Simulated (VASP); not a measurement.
# W3S in VASP: notebook

The runs below take W3S through relaxation of the atoms, with PBE.

Program: VASP 6.6.1. These are calculated values, not measurements. Logs are shortened: lines on timing, memory, paths and dates and some standing lists are left out, and cuts for length are marked.

## Step 1: The cell of the first run

The cell holds a slab with vacuum, 4 atoms: a = 2.855 Å, b = 2.855 Å, c = 19.445 Å, α = 90.00°, β = 90.00°, γ = 90.00°.

## Step 2: Relaxation of the atoms, PBE

INCAR reads:

```
PREC = Accurate
ENCUT = 520
EDIFF = 1E-7
ISMEAR = 0
SIGMA = 0.1
LREAL = F
LASPH = T
NELM = 80
ALGO = Normal
ISIF = 2
LWAVE = F
LCHARG = F
LDIPOL = T
IDIPOL = 3
DIPOL = 0.5 0.5 0.353
GGA = PE
IBRION = 2
NSW = 36
EDIFFG = -0.025
```

KPOINTS reads:

```
regular mesh
0
Gamma
  9 9 1
```

POSCAR reads:

```
W3S
1.0
    2.8547213223      0.0000000000      0.0000000000
    0.0000000000      2.8547213223      0.0000000000
    0.0000000000      0.0000000000     19.4446428902
W S
3 1
Selective dynamics
Direct
    0.5000000000      0.5000000000      0.2057121863  F F F
    0.0000000000      0.0000000000      0.3071173012  F F F
    0.5000000000      0.5000000000      0.4085774645  F F F
    0.8333333333      1.0000000000      0.4888052171  F F T
```

Potentials or basis: VASP PAW PBE potentials, release 64 (W_sv, S).

Started as:

```bash
> cat potpaw_PBE.64/W_sv/POTCAR potpaw_PBE.64/S/POTCAR > POTCAR
> mpirun -np 1 vasp_std > vasp.out
```

OUTCAR:

```text
PREC = Accurate
   ENCUT = 520
   EDIFF = 1E-7
   ISMEAR = 0
   LREAL = F
   LASPH = T
   NELM = 80
   ISIF = 2
   GGA = PE
   IBRION = 2
   NSW = 36
   EDIFFG = -0.025

 ion  position               nearest neighbor table
   1  0.500  0.500  0.206-   2 2.82   2 2.82   2 2.82   2 2.82
   2  0.000  0.000  0.307-   1 2.82   1 2.82   1 2.82   1 2.82   3 2.82   3 2.82   3 2.82   3 2.82

   3  0.500  0.500  0.409-   4 2.32   4 2.32   2 2.82   2 2.82   2 2.82   2 2.82   4 2.84   4 2.84

   4  0.833  0.000  0.489-   3 2.32   3 2.32   3 2.84   3 2.84

  LATTYP: Found a simple tetragonal cell.
 ALAT       =     2.8547213223
 C/A-ratio  =     6.8113979247

  Lattice vectors:

 A1 = (   2.8547213223,   0.0000000000,   0.0000000000)
 A2 = (   0.0000000000,   2.8547213223,   0.0000000000)
 A3 = (   0.0000000000,   0.0000000000,  19.4446428902)

Analysis of symmetry for initial positions (statically):
=====================================================================
 Subroutine PRICEL returns:
 Original cell was already a primitive cell.

 Routine SETGRP: Setting up the symmetry group for a
 simple tetragonal supercell.

 Subroutine GETGRP returns: Found  2 space group operations
 (whereof  2 operations were pure point group operations)
 out of a pool of 16 trial point group operations.

The static configuration has the point symmetry C_1h.

Analysis of symmetry for dynamics (positions and initial velocities):
=====================================================================
 Subroutine PRICEL returns:
 Original cell was already a primitive cell.

 Routine SETGRP: Setting up the symmetry group for a
 simple tetragonal supercell.

 Subroutine GETGRP returns: Found  2 space group operations
 (whereof  2 operations were pure point group operations)
 out of a pool of 16 trial point group operations.

The dynamic configuration has the point symmetry C_1h.

Analysis of constrained symmetry for selective dynamics:
=====================================================================
 Subroutine PRICEL returns:
 Original cell was already a primitive cell.

 Routine SETGRP: Setting up the symmetry group for a
 simple tetragonal supercell.

 Subroutine GETGRP returns: Found  2 space group operations
 (whereof  2 operations were pure point group operations)
 out of a pool of 16 trial point group operations.

The constrained configuration has the point symmetry C_1h.

[... 119 lines left out ...]
   IMIX   =      4    mixing-type and parameters
     AMIX     =   0.40;   BMIX     =  1.00
     AMIX_MAG =   1.60;   BMIX_MAG =  1.00
  volume/ion in A,a.u.               =      39.62       267.34
  Fermi-wavevector in a.u.,A,eV,Ry     =   1.099460  2.077678 16.446890  1.208812
  Thomas-Fermi vector in A             =   2.235855
   LORBIT       =      0    0 simple, 1 ext, 2 COOP (PROOUT), +10 PAW based schemes
   GGA     = PE    functional components
   LHFCALC =     F    Hartree Fock is set to
   AEXX    =    0.0000 exact exchange contribution
   IVDW    =     0    specifies the selected vdW correction
   LEPSILON=     F    determine dielectric tensor
   LRPA    =     F    only Hartree local field effects (RPA)
 conjugate gradient relaxation of ions
 non-spin polarized calculation
 Gauss-broadening in eV      SIGMA  =   0.10
  energy-cutoff  :      520.00
  volume of cell :      158.46
 maximum number of plane-waves:      4297
 NGX is ok and might be reduce to    24
   NGX = 11   NGY = 11   NGZ = 73

 dipolmoment           0.000000      0.000000     -0.000081 electrons x Angstroem

--------------------------------------- Ionic step        1  -------------------------------------------

 number of electron      47.9999995 magnetization

 Free energy of the ion-electron system (eV)
  ---------------------------------------------------
  ext. energy  EPLUGINS =         0.00000000
  ---------------------------------------------------
  free energy    TOTEN  =       -40.00424979 eV

  energy without entropy =      -39.97284428  energy(sigma->0) =      -39.98854703

------------------------ aborting loop because EDIFF is reached ----------------------------------------

 vacuum level on the upper side and lower side of the slab       (xc-potential included)        -0.022        -0.296

  FORCE on cell =-STRESS in cart. coord.  units (eV):
  Direction    XX          YY          ZZ          XY          YZ          ZX
  --------------------------------------------------------------------------------------
  -------------------------------------------------------------------------------------
  Total        0.4050052      0.4917574      2.7577548      0.0000000      0.0000000      2.3770020
  in kB        4.0949048      4.9720335     27.8829566      0.0000000      0.0000000     24.0332619
  external PRESSURE =      12.3166316 kB  Pullay stress =       0.0000000 kB
[... 101 lines left out ...]
--------------------------------------- Ionic step        4  -------------------------------------------

 number of electron      47.9999995 magnetization

 dipolmoment           0.000000      0.000000      0.013612 electrons x Angstroem

 Free energy of the ion-electron system (eV)
  ---------------------------------------------------
  ext. energy  EPLUGINS =         0.00000000
  ---------------------------------------------------
  free energy    TOTEN  =       -40.03236145 eV

  energy without entropy =      -40.00090002  energy(sigma->0) =      -40.01663073

 E-fermi :   1.3848     XC(G=0):  -6.1004

 val. band max:        1.3788298409   @ k =   0.2222   0.1111   0.0000
 cond. band min:       1.3911148916   @ k =  -0.2222   0.3333   0.0000
 fundamental gap:      0.0122850508
 Fermi energy:         1.3847818109

 k-point     1 :       0.0000    0.0000    0.0000
  band No.  band energies     occupation
      1     -72.5882      2.00000
      2     -72.4827      2.00000
      3     -72.2226      2.00000
      4     -37.1183      2.00000
      5     -36.8594      2.00000
      6     -36.5791      2.00000
[... 733 lines left out ...]
     27       3.3743      0.00000
     28       4.5012      0.00000

 [... further k-points ...]

------------------------ aborting loop because EDIFF is reached ----------------------------------------

 vacuum level on the upper side and lower side of the slab       (xc-potential included)         0.139        -0.203

  FORCE on cell =-STRESS in cart. coord.  units (eV):
  Direction    XX          YY          ZZ          XY          YZ          ZX
  --------------------------------------------------------------------------------------
  -------------------------------------------------------------------------------------
  Total       -0.6551053     -0.7395716      1.3381145      0.0000000      0.0000000      1.3376559
  in kB       -6.6236030     -7.4776197     13.5293347      0.0000000      0.0000000     13.5246978
  external PRESSURE =      -0.1906293 kB  Pullay stress =       0.0000000 kB
[... 19 lines left out ...]
  FREE ENERGIE OF THE ION-ELECTRON SYSTEM (eV)
  ---------------------------------------------------
  free  energy   TOTEN  =       -40.0323614460 eV

  energy  without entropy=      -40.0009000211  energy(sigma->0) =      -40.01663073

 reached required accuracy - stopping structural energy minimisation

 vacuum level on the upper side and lower side of the slab         6.254         5.876
```

OSZICAR:

```text
N       E                     dE             d eps       ncg     rms          rms(c)
DAV:   1     0.522245770965E+03    0.52225E+03   -0.29802E+04  1760   0.162E+03
DAV:   2    -0.169881236571E+02   -0.53923E+03   -0.52907E+03  1652   0.468E+02
DAV:   3    -0.415869495395E+02   -0.24599E+02   -0.23454E+02  1732   0.947E+01
DAV:   4    -0.426935613458E+02   -0.11066E+01   -0.10446E+01  1836   0.176E+01
[... 68 lines left out ...]
DAV:   4    -0.400323671921E+02    0.96506E-03   -0.24721E-03  2036   0.417E-01    0.313E-02
DAV:   5    -0.400323776089E+02   -0.10417E-04   -0.21629E-04  1840   0.115E-01    0.297E-02
DAV:   6    -0.400323620043E+02    0.15605E-04   -0.93105E-05  1824   0.804E-02    0.759E-03
DAV:   7    -0.400323615442E+02    0.46010E-06   -0.60156E-06  1688   0.153E-02    0.399E-03
DAV:   8    -0.400323614460E+02    0.98240E-07   -0.81177E-07  1472   0.591E-03
   4 F= -.40032361E+02 E0= -.40016631E+02  d E =-.281117E-01
```

Run time: 14 min. Hardware: 1 thread of AMD EPYC (Zen 3), shared host; peak memory 0.31 GiB.

What came out:

```
Free energy               : -40.0324 eV
Energy gained by relaxing : 7.0 meV/atom
Ionic steps               : 4
Band gap on the k mesh    : zero (bands 24 and 25 overlap by 0.94 eV)
```

Step by step:
```tsv
step	energy change (eV)	largest force on free atoms (eV/Å)	pressure (GPa)
1	0.0000	0.7389	1.23
2	-0.0198	0.3819	0.66
3	-0.0280	0.0377	-0.08
4	-0.0281	0.0023	-0.02
```

Final structure:
```
W S
1.0
     2.85472    0.00000    0.00000
     0.00000    2.85472    0.00000
     0.00000    0.00000   19.44464
W S
3 1
Cartesian
  1.4274 1.4274 4.0000
  0.0000 0.0000 5.9718
  1.4274 1.4274 7.9446
  2.3789 0.0000 9.5855
```

Caveat: spin-orbit coupling is left out, which moves the levels of the heavy elements.

## Step 3: Relaxation of the atoms, PBE

INCAR reads:

```
  PREC = Accurate
  ENCUT = 520
  EDIFF = 1E-6
  ISMEAR = 0
  SIGMA = 0.1
  LREAL = F
  LASPH = T
  NELM = 80
  ALGO = Normal
  ISIF = 2
  LWAVE = F
  LCHARG = F
  LDIPOL = T
  IDIPOL = 3
  DIPOL = 0.5 0.5 0.360
  GGA = PE
  IBRION = 2
  NSW = 36
  EDIFFG = -0.025
```

KPOINTS is that of step 2.

POSCAR, as its differences from that of step 2:

```diff
@@ -12,2 +12,2 @@
     0.5000000000      0.5000000000      0.4085774645  F F F
-    0.8333333333      1.0000000000      0.4888052171  F F T
+    0.5000000000      0.6666666667      0.5202795829  F F T
```

Potentials or basis: VASP PAW PBE potentials, release 64 (W_sv, S).

Started as:

```bash
> cat potpaw_PBE.64/W_sv/POTCAR potpaw_PBE.64/S/POTCAR > POTCAR
> mpirun -np 1 vasp_std > vasp.out
```

OUTCAR:

```text
PREC = Accurate
   ENCUT = 520
   EDIFF = 1E-6
   ISMEAR = 0
   LREAL = F
   LASPH = T
   NELM = 80
   ISIF = 2
   GGA = PE
   IBRION = 2
   NSW = 36
   EDIFFG = -0.025

 ion  position               nearest neighbor table
   1  0.500  0.500  0.206-   2 2.82   2 2.82   2 2.82   2 2.82
   2  0.000  0.000  0.307-   1 2.82   1 2.82   1 2.82   1 2.82   3 2.82   3 2.82   3 2.82   3 2.82

   3  0.500  0.500  0.409-   4 2.22   2 2.82   2 2.82   2 2.82   2 2.82
   4  0.500  0.667  0.520-   3 2.22

  LATTYP: Found a simple tetragonal cell.
 ALAT       =     2.8547213223
 C/A-ratio  =     6.8113979247

  Lattice vectors:

 A1 = (   2.8547213223,   0.0000000000,   0.0000000000)
 A2 = (   0.0000000000,   2.8547213223,   0.0000000000)
 A3 = (   0.0000000000,   0.0000000000,  19.4446428902)

Analysis of symmetry for initial positions (statically):
[... 285 lines left out ...]

 val. band max:        1.3537221076   @ k =  -0.1111   0.4444   0.0000
 cond. band min:       1.3939670250   @ k =   0.1111   0.1111   0.0000
 fundamental gap:      0.0402449173
 Fermi energy:         1.3893018232

 k-point     1 :       0.0000    0.0000    0.0000
  band No.  band energies     occupation
      1     -72.6145      2.00000
      2     -72.4363      2.00000
      3     -72.1997      2.00000
      4     -37.1392      2.00000
      5     -36.8494      2.00000
      6     -36.5853      2.00000
[... 733 lines left out ...]
     27       3.2920      0.00000
     28       3.6929      0.00000

 [... further k-points ...]

------------------------ aborting loop because EDIFF is reached ----------------------------------------

 vacuum level on the upper side and lower side of the slab       (xc-potential included)         0.143        -0.166

  FORCE on cell =-STRESS in cart. coord.  units (eV):
  Direction    XX          YY          ZZ          XY          YZ          ZX
  --------------------------------------------------------------------------------------
  -------------------------------------------------------------------------------------
  Total       -2.6055361     -2.0489422     -0.4369275      0.0000000      0.6600237      0.0000000
  in kB      -26.3439121    -20.7163325     -4.4176624      0.0000000      6.6733314      0.0000000
  external PRESSURE =     -17.1593023 kB  Pullay stress =       0.0000000 kB
[... 19 lines left out ...]
  FREE ENERGIE OF THE ION-ELECTRON SYSTEM (eV)
  ---------------------------------------------------
  free  energy   TOTEN  =       -39.5326529810 eV

  energy  without entropy=      -39.5137570605  energy(sigma->0) =      -39.52320502

 reached required accuracy - stopping structural energy minimisation

 vacuum level on the upper side and lower side of the slab         6.247         5.871
```

OSZICAR:

```text
N       E                     dE             d eps       ncg     rms          rms(c)
DAV:   1     0.518382197371E+03    0.51838E+03   -0.29665E+04  1744   0.162E+03
DAV:   2    -0.165175801855E+02   -0.53490E+03   -0.52515E+03  1644   0.466E+02
DAV:   3    -0.409614181475E+02   -0.24444E+02   -0.23278E+02  1732   0.937E+01
[... 38 lines left out ...]
DAV:   2    -0.395326683420E+02   -0.58627E-04   -0.65326E-04  1616   0.153E-01    0.395E-02
DAV:   3    -0.395330348525E+02   -0.36651E-03   -0.14210E-03  2172   0.305E-01    0.920E-02
DAV:   4    -0.395326561935E+02    0.37866E-03   -0.11650E-03  2332   0.275E-01    0.222E-02
DAV:   5    -0.395326626042E+02   -0.64107E-05   -0.11614E-04  1840   0.868E-02    0.205E-02
DAV:   6    -0.395326535159E+02    0.90883E-05   -0.50307E-05  1640   0.571E-02    0.579E-03
DAV:   7    -0.395326529810E+02    0.53488E-06   -0.40391E-06  1436   0.139E-02
   3 F= -.39532653E+02 E0= -.39523205E+02  d E =-.916254E-03
```

CONTCAR:

```text
W3S
   1.00000000000000
     2.8547213223000001    0.0000000000000000    0.0000000000000000
     0.0000000000000000    2.8547213223000001    0.0000000000000000
     0.0000000000000000    0.0000000000000000   19.4446428902000008
  W               S
     3     1
Selective dynamics
Direct
     0.5000000000000000    0.5000000000000000    0.2057121862999978   F   F   F
     0.0000000000000000    0.0000000000000000    0.3071173012000017   F   F   F
     0.5000000000000000    0.5000000000000000    0.4085774644999987   F   F   F
     0.5000000000000000    0.6666666667000030    0.5197137125388352   F   F   T

  0.00000000E+00  0.00000000E+00  0.00000000E+00
  0.00000000E+00  0.00000000E+00  0.00000000E+00
  0.00000000E+00  0.00000000E+00  0.00000000E+00
  0.00000000E+00  0.00000000E+00  0.00000000E+00
```

Run time: 4.1 min. Hardware: 1 thread of Intel Xeon 8481C, shared host; peak memory 0.34 GiB.

Results:

```yaml
Free_energy: -39.5327 eV
Energy_gained_by_relaxing: 0.2 meV/atom
Ionic_steps: 3
Band_gap_on_the_k_mesh: zero (bands 24 and 25 overlap by 1.71 eV)
```

Step by step:
| step | energy change (eV) | largest force on free atoms (eV/Å) | pressure (GPa) |
| --- | --- | --- | --- |
| 1 | 0.0000 | 0.1610 | -1.91 |
| 2 | -0.0008 | 0.0501 | -1.77 |
| 3 | -0.0009 | 0.0023 | -1.72 |

Final structure:
```yaml
crystal:
  lattice:
    - [2.85472, 0.00000, 0.00000]
    - [0.00000, 2.85472, 0.00000]
    - [0.00000, 0.00000, 19.44464]
  atoms:
    - { symbol: W, position: [0.50000, 0.50000, 0.20571] }
    - { symbol: W, position: [0.00000, 0.00000, 0.30712] }
    - { symbol: W, position: [0.50000, 0.50000, 0.40858] }
    - { symbol: S, position: [0.50000, 0.66667, 0.51971] }
```

Caveat: spin-orbit coupling is left out, which moves the levels of the heavy elements.

## Step 4: Relaxation of the atoms, PBE

INCAR reads:

```
  ALGO = Normal
  DIPOL = 0.5 0.5 0.359
  EDIFF = 1E-6
  EDIFFG = -0.025
  ENCUT = 520
  GGA = PE
  IBRION = 2
  IDIPOL = 3
  ISIF = 2
  ISMEAR = 0
  LASPH = True
  LCHARG = False
  LDIPOL = True
  LREAL = False
  LWAVE = False
  NELM = 80
  NSW = 36
  PREC = Accurate
  SIGMA = 0.1
```

KPOINTS reads:

```
k-points
0
Gamma
  9 9 1
```

POSCAR, as its differences from that of step 3:

```diff
@@ -12,2 +12,2 @@
     0.5000000000      0.5000000000      0.4085774645  F F F
-    0.5000000000      0.6666666667      0.5202795829  F F T
+    0.5000000000      0.8333333333      0.5130796564  F F T
```

Started as:

```bash
> cat potpaw_PBE.64/W_sv/POTCAR potpaw_PBE.64/S/POTCAR > POTCAR
> mpirun -np 1 vasp_std > vasp.out
```

It took 7.7 min on 1 thread of Intel Xeon 8481C, shared host; peak memory 0.34 GiB.

It converged, with:

| Quantity | Value |
| --- | --- |
| Free energy | -39.7815 eV |
| Energy gained by relaxing | 1.4 meV/atom |
| Ionic steps | 3 |
| Band gap on the k mesh | zero (bands 24 and 25 overlap by 1.48 eV) |

The path:
```csv
step,energy change (eV),largest force on free atoms (eV/Å),pressure (GPa)
1,0.0000,0.3898,-1.69
2,-0.0050,0.1412,-1.38
3,-0.0058,0.0056,-1.21
```

Final structure:
```xyz
4
Lattice="2.8547 0.0000 0.0000 0.0000 2.8547 0.0000 0.0000 0.0000 19.4446" Properties=species:S:1:pos:R:3 pbc="T T T"
W     1.4274    1.4274    4.0000
W     0.0000    0.0000    5.9718
W     1.4274    1.4274    7.9446
S     1.4274    2.3789    9.9482
```

Levels at points of the mesh, in eV from the Fermi level:
```tsv
k point	band 22	band 23	band 24	band 25	band 26	band 27
(0.00, 0.00, 0.00)	-0.81	-0.48	0.26	0.37	1.20	1.68
```

Caveat: spin-orbit coupling is left out, which moves the levels of the heavy elements.

## Step 5: Relaxation of the atoms, PBE

INCAR reads:

```
ALGO = Normal ; DIPOL = 0.5 0.5 0.356
EDIFF = 1E-7 ; EDIFFG = -0.025
ENCUT = 520 ; GGA = PE
IBRION = 2 ; IDIPOL = 3
ISIF = 2 ; ISMEAR = 0
LASPH = True ; LCHARG = False
LDIPOL = True ; LREAL = False
LWAVE = False ; NELM = 100
NSW = 36 ; PREC = Accurate
SIGMA = 0.1
```

KPOINTS is that of step 4.

POSCAR, as its differences from that of step 4:

```diff
@@ -12,2 +12,2 @@
     0.5000000000      0.5000000000      0.4085774645  F F F
-    0.5000000000      0.8333333333      0.5130796564  F F T
+    0.6666666667      1.0000000000      0.5025329340  F F T
```

Started as:

```bash
> cat potpaw_PBE.64/W_sv/POTCAR potpaw_PBE.64/S/POTCAR > POTCAR
> mpirun -np 1 vasp_std > vasp.out
```

It took 6.2 min on 1 thread of Intel Xeon (Emerald Rapids), shared host; peak memory 0.34 GiB.

It converged, with:

* Free energy: -40.1003 eV
* Energy gained by relaxing: 0.1 meV/atom
* Ionic steps: 3
* Band gap on the k mesh: zero (bands 24 and 25 overlap by 1.09 eV)

Step by step:
| step | energy change (eV) | largest force on free atoms (eV/Å) | pressure (GPa) |
| --- | --- | --- | --- |
| 1 | 0.0000 | 0.1191 | -0.75 |
| 2 | -0.0005 | 0.0437 | -0.66 |
| 3 | -0.0005 | 0.0031 | -0.61 |

Final structure:
```xyz
4
Lattice="2.8547 0.0000 0.0000 0.0000 2.8547 0.0000 0.0000 0.0000 19.4446" Properties=species:S:1:pos:R:3 pbc="T T T"
W     1.4274    1.4274    4.0000
W     0.0000    0.0000    5.9718
W     1.4274    1.4274    7.9446
S     1.9031    0.0000    9.7628
```

Levels at points of the mesh, in eV from the Fermi level:
```csv
k point,band 21,band 22,band 23,band 24,band 25,band 26,band 27,band 28
"(0.00, 0.00, 0.00)",-1.38,-0.88,-0.36,0.31,0.36,1.37,1.68,2.08
```

Caveat: spin-orbit coupling is left out, which moves the levels of the heavy elements.

## Step 6: Summary

```csv
cell,gap on the mesh (eV)
"atoms relaxed, atomic positions A",none
"atoms relaxed, atomic positions B",none
"atoms relaxed, atomic positions C",none
"atoms relaxed, atomic positions D",none
```

Alike in all rows: task relaxation of the atoms; level PBE; potentials or basis VASP PAW PBE potentials, release 64 (W_sv, S); no spin polarisation; k mesh 9 × 9 × 1; cutoff (eV) 520; smearing gaussian 0.1 eV.

Caveats: spin-orbit coupling is left out, which moves the levels of the heavy elements.

Total energies depend on the potentials used, so only differences within one code and one set of settings carry meaning.

The gap in the log of VASP goes by the Fermi energy; the results here count the filled bands.